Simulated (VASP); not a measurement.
Ge32H (a cell with a defect), 33 atoms in the cell. The cell holds a defect, 33 atoms: a = 9.824 Å, b = 9.824 Å, c = 9.824 Å, α = 109.47°, β = 109.47°, γ = 109.47°. 

- Program: VASP 6.6.1
- Task: single point
- Functional: PBE
- Potentials or basis: VASP PAW PBE potentials, release 64 (Ge_d, H)
- Cutoff: 410 eV
- k mesh: 1 × 1 × 1, shifted
- Occupations: fermi-dirac, width 0.01 eV
- Spin: no spin polarisation
- Dipole correction: no
- Charge: 1
- Further INCAR settings: LREAL = Auto; ALGO = Normal; EDIFF = 1e-06; NBANDS = 246; NELECT = 448.0

Potentials or basis: VASP PAW PBE potentials, release 64 (Ge_d, H).

The run is started by

```sh
$ cat potpaw_PBE.64/Ge_d/POTCAR potpaw_PBE.64/H/POTCAR > POTCAR
$ mpirun -np 1 vasp_std > vasp.out
```

Hardware: 1 thread of Oxide Virtual Turin-like Processor, with other jobs on the host.

Question: Estimate the wall time of this run.

Answer: Wall time 7.3 min on 1 thread of Oxide Virtual Turin-like Processor, on a shared host, peak memory 0.67 GiB. Counts: scf iterations 18, k points 1.
